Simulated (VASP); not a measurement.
# CuW4 (P-3m1) in VASP: single point with PBE

Aim: the single point of CuW4 with PBE.

All numbers are computed with VASP 6.6.1; they aren't measurements. Logs are shortened: lines on timing, memory, paths and dates and some standing lists are left out, and cuts for length are marked.

## (1) The cell of the first run

Symmetry: P-3m1, No. 164, trigonal system. The conventional cell has a = 2.767 Å, b = 2.767 Å, c = 11.936 Å, α = 90.00°, β = 90.00°, γ = 120.00°. Within 3.6 Å of Cu (site symmetry -3m) lie 6 W at 2.76 Å and 6 Cu at 2.77 Å. W (site symmetry 3m) has 3 Cu at 2.76 Å and 9 W at 2.77 to 2.94 Å within 3.6 Å. Within 3.6 Å of W (site symmetry 3m) lie 12 W at 2.77 to 2.96 Å.

The cell was generated, and may not be a known phase.

## (2) Single point, PBE

INCAR

```
PREC = Accurate
ENCUT = 600
EDIFF = 1E-6
ISMEAR = 0
SIGMA = 0.2
LREAL = False
LASPH = True
NELM = 120
ALGO = Normal
ISIF = 2
LWAVE = False
LCHARG = False
GGA = PE
NBANDS = 42
GGA_COMPAT = False
```

KPOINTS

```
Automatic mesh
0
Gamma
  6 6 2
```

POSCAR

```
CuW4
1.0
    2.7667090996     -0.0000000027      0.0000000000
   -1.3833545475      2.3960403664      0.0000000000
    0.0000000000      0.0000000000     11.9363106850
Cu W
1 4
Direct
    0.0000000000      0.0000000000      0.0000000000
    0.3333333333      0.6666666667      0.8112874977
    0.3333333333      0.6666666667      0.3956005948
    0.6666666667      0.3333333333      0.1887125023
    0.6666666667      0.3333333333      0.6043994052
```

Potentials or basis: VASP PAW PBE potentials, release 64 (Cu, W_sv).

Command:

```
$ cat potpaw_PBE.64/Cu/POTCAR potpaw_PBE.64/W_sv/POTCAR > POTCAR
$ mpirun -np 1 vasp_std > vasp.out
```

OUTCAR:

```text
PREC = Accurate
   ENCUT = 600
   EDIFF = 1E-6
   ISMEAR = 0
   LREAL = False
   LASPH = True
   NELM = 120
   ISIF = 2
   GGA = PE

 ion  position               nearest neighbor table
   1  0.000  0.000  0.000-   2 2.76   4 2.76   2 2.76   4 2.76   4 2.76   2 2.76
   2  0.333  0.667  0.811-   1 2.76   1 2.76   1 2.76   5 2.94   5 2.94   5 2.94
   3  0.333  0.667  0.396-   4 2.94   4 2.94   4 2.94   5 2.96   5 2.96   5 2.96
   4  0.667  0.333  0.189-   1 2.76   1 2.76   1 2.76   3 2.94   3 2.94   3 2.94
   5  0.667  0.333  0.604-   2 2.94   2 2.94   2 2.94   3 2.96   3 2.96   3 2.96

  LATTYP: Found a hexagonal cell.
 ALAT       =     2.7667090996
 C/A-ratio  =     4.3142629945

  Lattice vectors:

 A1 = (   2.7667090996,  -0.0000000027,   0.0000000000)
 A2 = (  -1.3833545475,   2.3960403664,   0.0000000000)
 A3 = (   0.0000000000,   0.0000000000,  11.9363106850)

Analysis of symmetry for initial positions (statically):
=====================================================================
 Subroutine PRICEL returns:
 Original cell was already a primitive cell.

 Routine SETGRP: Setting up the symmetry group for a
 hexagonal supercell.

 Subroutine GETGRP returns: Found 12 space group operations
 (whereof 12 operations were pure point group operations)
 out of a pool of 24 trial point group operations.

The static configuration has the point symmetry D_3d.

Analysis of symmetry for dynamics (positions and initial velocities):
=====================================================================
 Subroutine PRICEL returns:
 Original cell was already a primitive cell.

 Routine SETGRP: Setting up the symmetry group for a
 hexagonal supercell.

 Subroutine GETGRP returns: Found 12 space group operations
 (whereof 12 operations were pure point group operations)
 out of a pool of 24 trial point group operations.

The dynamic configuration has the point symmetry D_3d.

 Subroutine INISYM returns: Found 12 space group operations
 (whereof 12 operations are pure point group operations),
 and found     1 'primitive' translations

----------------------------------------------------------------------------------------

                                     Primitive cell

  volume of cell :      79.1276

  direct lattice vectors                    reciprocal lattice vectors
     2.766709100 -0.000000003  0.000000000     0.361440240  0.208677619  0.000000000
    -1.383354547  2.396040366  0.000000000     0.000000000  0.417355239  0.000000000
     0.000000000  0.000000000 11.936310685     0.000000000  0.000000000  0.083777980

  length of vectors
     2.766709100  2.766709100 11.936310685     0.417355239  0.417355239  0.083777980

  position of ions in fractional coordinates (direct lattice)
     0.000000000  0.000000000  0.000000000
     0.333333333  0.666666667  0.811287498
     0.333333333  0.666666667  0.395600595
     0.666666667  0.333333333  0.188712502
     0.666666667  0.333333333  0.604399405

  ion indices of the primitive-cell ions
   primitive index   ion index
                 1           1
                 2           2
                 3           3
                 4           4
                 5           5

----------------------------------------------------------------------------------------

 KPOINTS: Automatic mesh

Automatic generation of k-mesh.
 Grid dimensions read from file:
 generate k-points for:    6    6    2

 Generating k-lattice:

  Cartesian coordinates                     Fractional coordinates (reciprocal lattice)
     0.060240040  0.034779603  0.000000000     0.166666667  0.000000000  0.000000000
     0.000000000  0.069559207  0.000000000    -0.000000000  0.166666667  0.000000000
     0.000000000  0.000000000  0.041888990     0.000000000  0.000000000  0.500000000

  Length of vectors
     0.069559207  0.069559207  0.041888990

  Shift w.r.t. Gamma in fractional coordinates (k-lattice)
     0.000000000  0.000000000  0.000000000

 Subroutine IBZKPT returns following result:
 ===========================================

 Found     14 irreducible k-points:

 Following reciprocal coordinates:
            Coordinates               Weight
  0.000000  0.000000  0.000000      1.000000
  0.166667 -0.000000  0.000000      6.000000
  0.333333  0.000000  0.000000      6.000000
  0.500000 -0.000000  0.000000      3.000000
  0.166667  0.166667  0.000000      6.000000
  0.333333  0.166667  0.000000     12.000000
  0.333333  0.333333  0.000000      2.000000
  0.000000  0.000000  0.500000      1.000000
  0.166667 -0.000000  0.500000      6.000000
  0.333333  0.000000  0.500000      6.000000
  0.500000 -0.000000  0.500000      3.000000
  0.166667  0.166667  0.500000      6.000000
  0.333333  0.166667  0.500000     12.000000
  0.333333  0.333333  0.500000      2.000000
   k-points           NKPTS =     14   k-points in BZ     NKDIM =     14   number of bands    NBANDS=     42
   number of dos      NEDOS =    301   number of ions     NIONS =      5
   total plane-waves  NPLWV =  55296
   dimension x,y,z NGX =    24 NGY =   24 NGZ =   96
   dimension x,y,z NGXF=    48 NGYF=   48 NGZF=  192
   ions per type =               1   4
   NGX,Y,Z   is equivalent  to a cutoff of  14.42, 14.42, 13.37 a.u.
   NGXF,Y,Z  is equivalent  to a cutoff of  28.84, 28.84, 26.74 a.u.
 SYSTEM =  unknown system
   PREC   = accura    normal or accurate (medium, high low for compatibility)
   ISTART =      0    job   : 0-new  1-cont  2-samecut
   ICHARG =      2    charge: 1-file 2-atom 10-const
   ISPIN  =      1    spin polarized calculation?
   LNONCOLLINEAR =      F non collinear calculations
   LSORBIT =      F    spin-orbit coupling
   LASPH  =      T    aspherical Exc in radial PAW
   ENCUT  =  600.0 eV  44.10 Ry    6.64 a.u.   5.53  5.53 23.84*2*pi/ulx,y,z
   NELM   =    120;   NELMIN=  2; NELMDL= -5     # of ELM steps
   EDIFF  = 0.1E-05   stopping-criterion for ELM
   LREAL  =      F    real-space projection
   EDIFFG = 0.1E-04   stopping-criterion for IOM
   NSW    =      0    number of steps for IOM
   IBRION =     -1    ionic relax: 0-MD 1-quasi-New 2-CG
   NFREE  =      0    steps in history (QN), initial steepest desc. (CG)
   ISIF   =      2    stress and relaxation
   ISYM   =      2    0-nonsym 1-usesym 2-fastsym
   POTIM  = 0.5000    time-step for ionic-motion
   TEBEG  =    0.0;   TEEND  =   0.0 temperature during run
   PSTRESS=    0.0 pullay stress
   NELECT =      67.0000    total number of electrons
   NUPDOWN=      -1.0000    fix difference up-down
   EMIN   =  10.00;   EMAX   =-10.00  energy-range for DOS
   EFERMI =   0.00;   METHOD = LEGACY
   ISMEAR =     0;   SIGMA  =   0.20  broadening in eV -4-tet -1-fermi 0-gaus
   EFERMI_NEDOS =   21; number of points for ismear=-14 and -15
   IALGO  =     38    algorithm
   IMIX   =      4    mixing-type and parameters
     AMIX     =   0.40;   BMIX     =  1.00
     AMIX_MAG =   1.60;   BMIX_MAG =  1.00
  volume/ion in A,a.u.               =      15.83       106.80
  Fermi-wavevector in a.u.,A,eV,Ry     =   1.548783  2.926775 32.636678  2.398728
  Thomas-Fermi vector in A             =   2.653684
   LORBIT       =      0    0 simple, 1 ext, 2 COOP (PROOUT), +10 PAW based schemes
   GGA     = PE    functional components
   LHFCALC =     F    Hartree Fock is set to
   AEXX    =    0.0000 exact exchange contribution
   IVDW    =     0    specifies the selected vdW correction
   LEPSILON=     F    determine dielectric tensor
   LRPA    =     F    only Hartree local field effects (RPA)
 non-spin polarized calculation
 Gauss-broadening in eV      SIGMA  =   0.20
  energy-cutoff  :      600.00
  volume of cell :       79.13
 maximum number of plane-waves:      2700
 NGX is ok and might be reduce to    24

 number of electron      67.0000002 magnetization

 Free energy of the ion-electron system (eV)
  ---------------------------------------------------
  ext. energy  EPLUGINS =         0.00000000
  ---------------------------------------------------
  free energy    TOTEN  =       -53.22772707 eV

  energy without entropy =      -53.14373336  energy(sigma->0) =      -53.18573021

 E-fermi :   9.8274     XC(G=0): -13.1919

 val. band max:        9.7939044457   @ k =   0.0000   0.0000   0.5000
 cond. band min:       9.8566889795   @ k =   0.0000   0.0000   0.5000
 fundamental gap:      0.0627845338
 Fermi energy:         9.8273534431

 k-point     1 :       0.0000    0.0000    0.0000
  band No.  band energies     occupation
      1     -63.9911      2.00000
      2     -63.9749      2.00000
      3     -63.9521      2.00000
      4     -63.9357      2.00000
      5     -28.6342      2.00000
      6     -28.4499      2.00000
[... 34 lines left out ...]
     41      12.8263      0.00000
     42      12.8263      0.00000

 k-point     2 :       0.1667   -0.0000    0.0000
  band No.  band energies     occupation
      1     -63.9621      2.00000
      2     -63.9479      2.00000
      3     -63.9277      2.00000
      4     -63.9132      2.00000
      5     -28.5527      2.00000
      6     -28.4025      2.00000
[... 34 lines left out ...]
     41      12.2376      0.00000
     42      12.5150      0.00000

 k-point     3 :       0.3333    0.0000    0.0000
  band No.  band energies     occupation
      1     -63.9017      2.00000
      2     -63.8926      2.00000
      3     -63.8794      2.00000
      4     -63.8698      2.00000
      5     -28.5233      2.00000
      6     -28.4997      2.00000
[... 34 lines left out ...]
     41      13.5307      0.00000
     42      13.7072      0.00000

 k-point     4 :       0.5000   -0.0000    0.0000
  band No.  band energies     occupation
      1     -63.8687      2.00000
      2     -63.8637      2.00000
      3     -63.8562      2.00000
      4     -63.8506      2.00000
      5     -28.7762      2.00000
      6     -28.7491      2.00000
[... 34 lines left out ...]
     41      15.5054      0.00000
     42      15.6116      0.00000

 k-point     5 :       0.1667    0.1667    0.0000
  band No.  band energies     occupation
      1     -63.9172      2.00000
      2     -63.9066      2.00000
      3     -63.8914      2.00000
      4     -63.8802      2.00000
      5     -28.4317      2.00000
      6     -28.3939      2.00000
[... 34 lines left out ...]
     41      13.3646      0.00000
     42      13.3680      0.00000

 k-point     6 :       0.3333    0.1667    0.0000
  band No.  band energies     occupation
      1     -63.8688      2.00000
      2     -63.8637      2.00000
      3     -63.8561      2.00000
      4     -63.8505      2.00000
      5     -28.6324      2.00000
      6     -28.6107      2.00000
[... 34 lines left out ...]
     41      14.1662      0.00000
     42      15.3362      0.00000

 k-point     7 :       0.3333    0.3333    0.0000
  band No.  band energies     occupation
      1     -63.8471      2.00000
      2     -63.8471      2.00000
      3     -63.8463      2.00000
      4     -63.8463      2.00000
      5     -28.4536      2.00000
      6     -28.4536      2.00000
[... 34 lines left out ...]
     41      13.7423      0.00000
     42      15.4441      0.00000

 k-point     8 :       0.0000    0.0000    0.5000
  band No.  band energies     occupation
      1     -63.9912      2.00000
      2     -63.9750      2.00000
      3     -63.9521      2.00000
      4     -63.9357      2.00000
      5     -28.6331      2.00000
      6     -28.4523      2.00000
[... 34 lines left out ...]
     41      12.9031      0.00000
     42      12.9031      0.00000

 k-point     9 :       0.1667   -0.0000    0.5000
  band No.  band energies     occupation
      1     -63.9621      2.00000
      2     -63.9479      2.00000
      3     -63.9277      2.00000
      4     -63.9132      2.00000
      5     -28.5520      2.00000
      6     -28.4042      2.00000
[... 34 lines left out ...]
     41      12.4544      0.00000
     42      12.6404      0.00000

 k-point    10 :       0.3333    0.0000    0.5000
  band No.  band energies     occupation
      1     -63.9017      2.00000
      2     -63.8926      2.00000
      3     -63.8794      2.00000
      4     -63.8698      2.00000
      5     -28.5234      2.00000
      6     -28.4997      2.00000
[... 34 lines left out ...]
     41      13.4738      0.00000
     42      13.7636      0.00000

 k-point    11 :       0.5000   -0.0000    0.5000
  band No.  band energies     occupation
      1     -63.8687      2.00000
      2     -63.8637      2.00000
      3     -63.8562      2.00000
      4     -63.8506      2.00000
      5     -28.7762      2.00000
      6     -28.7492      2.00000
[... 34 lines left out ...]
     41      15.5894      0.00000
     42      15.7653      0.00000

 k-point    12 :       0.1667    0.1667    0.5000
  band No.  band energies     occupation
      1     -63.9172      2.00000
      2     -63.9066      2.00000
      3     -63.8913      2.00000
      4     -63.8803      2.00000
      5     -28.4316      2.00000
      6     -28.3943      2.00000
[... 34 lines left out ...]
     41      13.1928      0.00000
     42      13.3710      0.00000

 k-point    13 :       0.3333    0.1667    0.5000
  band No.  band energies     occupation
      1     -63.8688      2.00000
      2     -63.8637      2.00000
      3     -63.8561      2.00000
      4     -63.8504      2.00000
      5     -28.6324      2.00000
      6     -28.6108      2.00000
[... 34 lines left out ...]
     41      14.5152      0.00000
     42      14.8269      0.00000

 k-point    14 :       0.3333    0.3333    0.5000
  band No.  band energies     occupation
      1     -63.8471      2.00000
      2     -63.8471      2.00000
      3     -63.8463      2.00000
      4     -63.8463      2.00000
      5     -28.4536      2.00000
      6     -28.4536      2.00000
[... 34 lines left out ...]
     41      13.4840      0.00000
     42      15.4855      0.00000

------------------------ aborting loop because EDIFF is reached ----------------------------------------

  FORCE on cell =-STRESS in cart. coord.  units (eV):
  Direction    XX          YY          ZZ          XY          YZ          ZX
  --------------------------------------------------------------------------------------
  -------------------------------------------------------------------------------------
  Total        0.1216110      0.1216110      0.1373153     -0.0000000      0.0000000     -0.0000000
  in kB        2.4623832      2.4623832      2.7803643     -0.0000000      0.0000000     -0.0000000
  external PRESSURE =       2.5683769 kB  Pullay stress =       0.0000000 kB

 VOLUME and BASIS-vectors are now :
 -----------------------------------------------------------------------------
  energy-cutoff  :      600.00
  volume of cell :       79.13
      direct lattice vectors                 reciprocal lattice vectors
     2.766709100 -0.000000003  0.000000000     0.361440240  0.208677619  0.000000000
    -1.383354547  2.396040366  0.000000000     0.000000000  0.417355239  0.000000000
     0.000000000  0.000000000 11.936310685     0.000000000  0.000000000  0.083777980

 POSITION                                       TOTAL-FORCE (eV/Angst)
 -----------------------------------------------------------------------------------
      0.00000      0.00000      0.00000        -0.000000     -0.000000      0.000000
      0.00000      1.59736      9.68378        -0.000000      0.000000      0.006072
      0.00000      1.59736      4.72201        -0.000000      0.000000      0.006379
      1.38335      0.79868      2.25253         0.000000     -0.000000     -0.006072
      1.38335      0.79868      7.21430        -0.000000      0.000000     -0.006379
 -----------------------------------------------------------------------------------
    total drift:                                0.000000     -0.000000      0.000000

  FREE ENERGIE OF THE ION-ELECTRON SYSTEM (eV)
  ---------------------------------------------------
  free  energy   TOTEN  =       -53.2277270668 eV

  energy  without entropy=      -53.1437333630  energy(sigma->0) =      -53.18573021
```

Run time: 1.8 min. Hardware: 1 thread of Intel Xeon 8481C, shared host; peak memory 0.25 GiB.

Results:

* Free energy: -53.2277 eV
* Pressure: 0.3 GPa
* Largest force: 0.006 eV/Å
* Band gap on the k mesh: zero (an odd number of electrons rules out a gap without spin polarisation)

Forces on the atoms (eV/Å):
```
Cu   0.000  0.000  0.000
W    0.000  0.000  0.006
W    0.000  0.000  0.006
W    0.000  0.000 -0.006
W    0.000  0.000 -0.006
```

Caveat: the k points lie up to 0.44 Å⁻¹ apart, too coarse for converged energies and pressures of a metal; spin-orbit coupling is left out, which moves the levels of the heavy elements.

The gap in the log of VASP goes by the Fermi energy; the results here count the filled bands.